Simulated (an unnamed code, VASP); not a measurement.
## Ge: VASP beside the unnamed code

```
CELL_PARAMETERS angstrom
0.00000 2.81077 2.81077
2.81077 0.00000 2.81077
2.81077 2.81077 0.00000
ATOMIC_POSITIONS crystal
Ge 0.00000 0.00000 0.00000
Ge 0.25000 0.25000 0.25000
```

Alike in both runs: functional LDA; k mesh 12 × 12 × 12; occupations gaussian, width 0.1 eV; no spin polarisation.

The unnamed code relaxed the structure, and its values are those at the end. VASP's run is a single point on that final structure, the one shown.

|  | VASP | unnamed code |
| --- | --- | --- |
| version | VASP 6.6.1 | unnamed code |
| potentials or method | VASP PAW LDA potentials, release 64 (Ge_d), cutoff 500 eV | scalar-relativistic, plane waves, PAW |
| valence electrons in the cell | 28 | 28 |

The unnamed code gave:

```
gap on the k mesh at the Fermi level (eV) : none
pressure (GPa)                            : 0.0
```

**Question.** Estimate VASP's values.

**Answer.** gap on the k mesh at the Fermi level (eV): none; pressure (GPa): 0.2.

LDA's correlation is that of Perdew and Zunger in VASP and of Perdew and Wang (1992) in the unnamed code. A gap of «none» marks a metal or a gap that the smearing closes.

How long it took:

|  | VASP | unnamed code |
| --- | --- | --- |
| wall time | not given | 2.6 s |
| run on | 1 core | 4 threads |
| processor | AMD EPYC 7R13 | Intel Xeon 6975P-C (Granite Rapids) |
| launch command | `mpirun -np 1 vasp_std > vasp.out` | `dft run input.yaml --threads 4 --pin off --max-ram 10240MiB --backend cpu --events-out ev --progress --plain --runs-dir out` |

Each time is that of a single run on a host shared with other jobs, which can slow it. The unnamed code's time covers its whole relaxation, of 5 steps. The unnamed code was a development build.
